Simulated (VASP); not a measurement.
# TiTe2 in VASP: single point with HSE06

Aim: the single point of TiTe2 with HSE06.

Program: VASP 6.6.1. These are calculated values, not measurements. Logs are shortened: lines on timing, memory, paths and dates and some standing lists are left out, and cuts for length are marked.

### 1 The cell of the first run

The cell holds a slab with vacuum, 3 atoms: a = 3.775 Å, b = 3.775 Å, c = 31.035 Å, α = 90.00°, β = 90.00°, γ = 120.00°.

### 2 Single point, HSE06

POSCAR reads:

```
TiTe2
1.0
    3.7751647751      0.0000000000      0.0000000000
   -1.8875823875      3.2693885987      0.0000000000
    0.0000000000      0.0000000000     31.0348229728
Ti Te
1 2
Direct
    0.0000000000      0.0000000000      0.2899968209
    0.3333333333      0.6666666667      0.3445548316
    0.6666666667      0.3333333333      0.2354388102
```

INCAR.step1 reads:

```
SYSTEM = TiTe2
ALGO = Normal ; DIPOL = 0.5 0.5 0.290
EDIFF = 1E-5 ; ENCUT = 520
GGA = PE ; IDIPOL = 3
ISIF = 2 ; ISMEAR = -1
LASPH = .TRUE. ; LDIPOL = .TRUE.
LREAL = .FALSE. ; LWAVE = .TRUE.
NBANDS = 19 ; NELM = 60
PREC = Accurate ; SIGMA = 0.02
```

INCAR.step2 reads:

```
SYSTEM = TiTe2
ALGO = Normal ; DIPOL = 0.5 0.5 0.290
EDIFF = 1E-6 ; ENCUT = 520
GGA = PE ; HFSCREEN = 0.2079
IDIPOL = 3 ; ISIF = 2
ISMEAR = -1 ; ISTART = 1
LASPH = .TRUE. ; LCHARG = .TRUE.
LDIPOL = .TRUE. ; LELF = .TRUE.
LHFCALC = .TRUE. ; LREAL = .FALSE.
LVACPOTAV = .TRUE. ; LVHAR = .TRUE.
LWAVE = .FALSE. ; NBANDS = 19
NELM = 60 ; PREC = Accurate
PRECFOCK = Normal ; SIGMA = 0.02
```

KPOINTS reads:

```
k-points
0
G
  6 6 1
  0 0 0
```

Potentials or basis: VASP PAW PBE potentials, release 64 (Ti_sv, Te).

The run is started by

```console
cat potpaw_PBE.64/Ti_sv/POTCAR potpaw_PBE.64/Te/POTCAR > POTCAR
cp INCAR.step1 INCAR
mpirun -np 1 vasp_std > vasp.out
cp INCAR.step2 INCAR
mpirun -np 1 vasp_std > vasp.out
```

OUTCAR:

```text
SYSTEM = TiTe2
   EDIFF = 1E-6
   ENCUT = 520
   GGA = PE
   HFSCREEN = 0.2079
   ISIF = 2
   ISMEAR = -1
   ISTART = 1
   LASPH = .TRUE.
   LHFCALC = .TRUE.
   LREAL = .FALSE.
   NELM = 60
   PREC = Accurate
   PRECFOCK = Normal

 ion  position               nearest neighbor table
   1  0.000  0.000  0.290-   2 2.76   3 2.76   2 2.76   3 2.76   3 2.76   2 2.76
   2  0.333  0.667  0.345-   1 2.76   1 2.76   1 2.76
   3  0.667  0.333  0.235-   1 2.76   1 2.76   1 2.76

  LATTYP: Found a hexagonal cell.
 ALAT       =     3.7751647751
 C/A-ratio  =     8.2207863290

  Lattice vectors:

 A1 = (   3.7751647751,   0.0000000000,   0.0000000000)
 A2 = (  -1.8875823875,   3.2693885987,   0.0000000000)
 A3 = (   0.0000000000,   0.0000000000,  31.0348229728)

Analysis of symmetry for initial positions (statically):
=====================================================================
 Subroutine PRICEL returns:
 Original cell was already a primitive cell.

 Routine SETGRP: Setting up the symmetry group for a
 hexagonal supercell.

 Subroutine GETGRP returns: Found 12 space group operations
 (whereof  6 operations were pure point group operations)
 out of a pool of 24 trial point group operations.

The static configuration has the point symmetry C_3v.
 The point group associated with its full space group is D_3d.

Analysis of symmetry for dynamics (positions and initial velocities):
=====================================================================
 Subroutine PRICEL returns:
 Original cell was already a primitive cell.

 Routine SETGRP: Setting up the symmetry group for a
 hexagonal supercell.

 Subroutine GETGRP returns: Found 12 space group operations
 (whereof  6 operations were pure point group operations)
 out of a pool of 24 trial point group operations.

The dynamic configuration has the point symmetry C_3v.
 The point group associated with its full space group is D_3d.

 Subroutine INISYM returns: Found 12 space group operations
 (whereof  6 operations are pure point group operations),
 and found     1 'primitive' translations

----------------------------------------------------------------------------------------

                                     Primitive cell

  volume of cell :     383.0467

  direct lattice vectors                    reciprocal lattice vectors
     3.775164775  0.000000000  0.000000000     0.264889100  0.152933793  0.000000000
    -1.887582387  3.269388599  0.000000000     0.000000000  0.305867586  0.000000000
     0.000000000  0.000000000 31.034822973     0.000000000  0.000000000  0.032221869

  length of vectors
     3.775164775  3.775164775 31.034822973     0.305867586  0.305867586  0.032221869

  position of ions in fractional coordinates (direct lattice)
     0.000000000  0.000000000  0.289996821
     0.333333333  0.666666667  0.344554832
     0.666666667  0.333333333  0.235438810

  ion indices of the primitive-cell ions
   primitive index   ion index
                 1           1
                 2           2
                 3           3

----------------------------------------------------------------------------------------

 KPOINTS: k-points

Automatic generation of k-mesh.
 Grid dimensions read from file:
 generate k-points for:    6    6    1

 Generating k-lattice:

  Cartesian coordinates                     Fractional coordinates (reciprocal lattice)
     0.044148183  0.025488966  0.000000000     0.166666667  0.000000000  0.000000000
     0.000000000  0.050977931  0.000000000     0.000000000  0.166666667  0.000000000
     0.000000000  0.000000000  0.032221869     0.000000000  0.000000000  1.000000000

  Length of vectors
     0.050977931  0.050977931  0.032221869

  Shift w.r.t. Gamma in fractional coordinates (k-lattice)
     0.000000000  0.000000000  0.000000000

 Subroutine IBZKPT returns following result:
 ===========================================

 Found      7 irreducible k-points:

 Following reciprocal coordinates:
            Coordinates               Weight
  0.000000  0.000000  0.000000      1.000000
  0.166667 -0.000000  0.000000      6.000000
  0.333333 -0.000000  0.000000      6.000000
  0.500000 -0.000000  0.000000      3.000000
  0.166667  0.166667  0.000000      6.000000
  0.333333  0.166667  0.000000     12.000000
  0.333333  0.333333  0.000000      2.000000
   k-points           NKPTS =      7   k-points in BZ     NKDIM =     36   number of bands    NBANDS=     19
   number of dos      NEDOS =    301   number of ions     NIONS =      3
   total plane-waves  NPLWV = 188160
   dimension x,y,z NGX =    28 NGY =   28 NGZ =  240
   dimension x,y,z NGXF=    56 NGYF=   56 NGZF=  480
   ions per type =               1   2
   NGX,Y,Z   is equivalent  to a cutoff of  12.33, 12.33, 12.86 a.u.
   NGXF,Y,Z  is equivalent  to a cutoff of  24.66, 24.66, 25.71 a.u.
 SYSTEM =  TiTe2
   PREC   = accura    normal or accurate (medium, high low for compatibility)
   ISTART =      1    job   : 0-new  1-cont  2-samecut
   ICHARG =      0    charge: 1-file 2-atom 10-const
   ISPIN  =      1    spin polarized calculation?
   LNONCOLLINEAR =      F non collinear calculations
   LSORBIT =      F    spin-orbit coupling
   LASPH  =      T    aspherical Exc in radial PAW
   ENCUT  =  520.0 eV  38.22 Ry    6.18 a.u.   7.02  7.02 57.70*2*pi/ulx,y,z
   NELM   =     60;   NELMIN=  2; NELMDL=  0     # of ELM steps
   EDIFF  = 0.1E-05   stopping-criterion for ELM
   LREAL  =      F    real-space projection
   EDIFFG = 0.1E-04   stopping-criterion for IOM
   NSW    =      0    number of steps for IOM
   IBRION =     -1    ionic relax: 0-MD 1-quasi-New 2-CG
   NFREE  =      0    steps in history (QN), initial steepest desc. (CG)
   ISIF   =      2    stress and relaxation
   ISYM   =      3    0-nonsym 1-usesym 2-fastsym
   POTIM  = 0.5000    time-step for ionic-motion
   TEBEG  =    0.0;   TEEND  =   0.0 temperature during run
   PSTRESS=    0.0 pullay stress
   NELECT =      24.0000    total number of electrons
   NUPDOWN=      -1.0000    fix difference up-down
   EMIN   =  10.00;   EMAX   =-10.00  energy-range for DOS
   EFERMI =   0.00;   METHOD = LEGACY
   ISMEAR =    -1;   SIGMA  =   0.02  broadening in eV -4-tet -1-fermi 0-gaus
   EFERMI_NEDOS =   21; number of points for ismear=-14 and -15
   IALGO  =     38    algorithm
   IMIX   =      1    mixing-type and parameters
     AMIX     =   0.40;   BMIX     =  1.00
     AMIX_MAG =   1.60;   BMIX_MAG =  1.00
  volume/ion in A,a.u.               =     127.68       861.64
  Fermi-wavevector in a.u.,A,eV,Ry     =   0.650222  1.228740  5.752380  0.422788
  Thomas-Fermi vector in A             =   1.719430
   LORBIT       =      0    0 simple, 1 ext, 2 COOP (PROOUT), +10 PAW based schemes
   GGA     = PE    functional components
   LHFCALC =     T    Hartree Fock is set to
   PRECFOCK=normal    Normal, Fast or Accurate (Low or Medium for compatibility)
   ENCUT4O =  -1.0   cutoff for four orbital integrals eV
   NKREDX  =     1    reduce k-point grid by
   NKREDY  =     1    reduce k-point grid by
   NKREDZ  =     1    reduce k-point grid by
   AEXX    =    0.2500 exact exchange contribution
   HFSCREEN=    0.2079 screening length (either q_TF or 0.3 A-1)
   HFSCREENC=   0.2079 screening length for correlation (either q_TF or 0.3 A-1)
   ENCUTFOCK=  -1.0 apply spherical cutoff to Coloumb kernel
   IVDW    =     0    specifies the selected vdW correction
   LEPSILON=     F    determine dielectric tensor
   LRPA    =     F    only Hartree local field effects (RPA)
 non-spin polarized calculation
  energy-cutoff  :      520.00
  volume of cell :      383.05
 maximum number of plane-waves:     10349
 NGX is ok and might be reduce to    28
  NGX = 24; NGY = 24; NGZ =180

 dipolmoment           0.000000      0.000000     -0.000000 electrons x Angstroem

 number of electron      23.9999996 magnetization

 dipolmoment           0.000000      0.000000      0.000000 electrons x Angstroem

 Free energy of the ion-electron system (eV)
  ---------------------------------------------------
  ext. energy  EPLUGINS =         0.00000000
  ---------------------------------------------------
  free energy    TOTEN  =       -19.87435478 eV

  energy without entropy =      -19.87220889  energy(sigma->0) =      -19.87328184

 E-fermi :  -2.3749     XC(G=0):  -2.0210

 val. band max:       -2.3887445358   @ k =   0.5000  -0.0000   0.0000
 cond. band min:      -2.2173929591   @ k =   0.3333  -0.0000   0.0000
 fundamental gap:      0.1713515767
 Fermi energy:        -2.3749497568

 k-point     1 :       0.0000    0.0000    0.0000
  band No.  band energies     occupation
      1     -65.2485      2.00000
      2     -39.8433      2.00000
      3     -39.8433      2.00000
      4     -39.8141      2.00000
      5     -16.0717      2.00000
      6     -15.0002      2.00000
[... 11 lines left out ...]
     18       1.9502      0.00000
     19       2.2406      0.00000

 k-point     2 :       0.1667   -0.0000    0.0000
  band No.  band energies     occupation
      1     -65.2475      2.00000
      2     -39.8571      2.00000
      3     -39.8467      2.00000
      4     -39.8119      2.00000
      5     -15.7387      2.00000
      6     -14.8025      2.00000
[... 11 lines left out ...]
     18       2.4244      0.00000
     19       2.6327      0.00000

 k-point     3 :       0.3333   -0.0000    0.0000
  band No.  band energies     occupation
      1     -65.2455      2.00000
      2     -39.8846      2.00000
      3     -39.8536      2.00000
      4     -39.8073      2.00000
      5     -14.8989      2.00000
      6     -14.3569      2.00000
[... 11 lines left out ...]
     18       2.6386      0.00000
     19       3.4907      0.00000

 k-point     4 :       0.5000   -0.0000    0.0000
  band No.  band energies     occupation
      1     -65.2445      2.00000
      2     -39.8983      2.00000
      3     -39.8569      2.00000
      4     -39.8050      2.00000
      5     -14.2405      2.00000
      6     -14.1826      2.00000
[... 11 lines left out ...]
     18       2.4977      0.00000
     19       2.7747      0.00000

 k-point     5 :       0.1667    0.1667    0.0000
  band No.  band energies     occupation
      1     -65.2460      2.00000
      2     -39.8752      2.00000
      3     -39.8544      2.00000
      4     -39.8085      2.00000
      5     -15.1456      2.00000
      6     -14.4740      2.00000
[... 11 lines left out ...]
     18       3.1362      0.00000
     19       3.2741      0.00000

 k-point     6 :       0.3333    0.1667    0.0000
  band No.  band energies     occupation
      1     -65.2445      2.00000
      2     -39.8913      2.00000
      3     -39.8639      2.00000
      4     -39.8051      2.00000
      5     -14.3396      2.00000
      6     -14.1183      2.00000
[... 11 lines left out ...]
     18       2.9718      0.00000
     19       3.8076      0.00000

 k-point     7 :       0.3333    0.3333    0.0000
  band No.  band energies     occupation
      1     -65.2441      2.00000
      2     -39.8819      2.00000
      3     -39.8819      2.00000
      4     -39.8042      2.00000
      5     -14.0077      2.00000
      6     -14.0076      2.00000
[... 11 lines left out ...]
     18       3.1132      0.00000
     19       4.2523      0.00000

------------------------ aborting loop because EDIFF is reached ----------------------------------------

  FORCE on cell =-STRESS in cart. coord.  units (eV):
  Direction    XX          YY          ZZ          XY          YZ          ZX
  --------------------------------------------------------------------------------------
  -------------------------------------------------------------------------------------
  Total       -0.1483101     -0.1483101     -0.0957213     -0.0000000      0.0000000     -0.0000000
  in kB       -0.6203397     -0.6203397     -0.4003756     -0.0000000      0.0000000     -0.0000000
  external PRESSURE =      -0.5470183 kB  Pullay stress =       0.0000000 kB

 VOLUME and BASIS-vectors are now :
 -----------------------------------------------------------------------------
  energy-cutoff  :      520.00
  volume of cell :      383.05
      direct lattice vectors                 reciprocal lattice vectors
     3.775164775  0.000000000  0.000000000     0.264889100  0.152933793  0.000000000
    -1.887582387  3.269388599  0.000000000     0.000000000  0.305867586  0.000000000
     0.000000000  0.000000000 31.034822973     0.000000000  0.000000000  0.032221869

 POSITION                                       TOTAL-FORCE (eV/Angst)
 -----------------------------------------------------------------------------------
      0.00000      0.00000      9.00000         0.000000      0.000000     -0.000000
     -0.00000      2.17959     10.69320         0.000000     -0.000000     -0.019378
      1.88758      1.08980      7.30680         0.000000      0.000000      0.019378
 -----------------------------------------------------------------------------------
    total drift:                               -0.000000     -0.000000      0.000019

  FREE ENERGIE OF THE ION-ELECTRON SYSTEM (eV)
  ---------------------------------------------------
  free  energy   TOTEN  =       -19.8743547817 eV

  energy  without entropy=      -19.8722088948  energy(sigma->0) =      -19.87328184

 vacuum level on the upper side and lower side of the slab         2.444         2.444
```

Run time: 51 min. Hardware: 1 thread of Intel Xeon Platinum 8488C (Sapphire Rapids), shared host; peak memory 0.67 GiB.

Results:

```yaml
Free_energy: -19.8744 eV
Largest_force: 0.019 eV/Å
Band_gap_on_the_k_mesh: zero (band 12 reaches -1.88 eV, above the bottom of band 13 at -2.39 eV)
```

Forces on the atoms (eV/Å):
```
Ti   0.000  0.000  0.000
Te   0.000  0.000 -0.019
Te   0.000  0.000  0.019
```

Levels at points of the mesh, in eV from the Fermi level:
```
           k point  band 8  band 9  band 10  band 11  band 12  band 13  band 14  band 15  band 16  band 17
(0.00, 0.00, 0.00)   -2.39   -2.39    -1.87     0.49     0.49     0.83     0.83     0.93     3.71     3.71
(0.50, 0.00, 0.00)   -4.90   -3.05    -2.65    -2.44    -1.33    -0.01     1.55     2.00     3.24     3.33
```

Caveat: the PAW data sets were made with another functional, which shifts forces and pressure a little; spin-orbit coupling is left out, which moves the levels of the heavy elements.
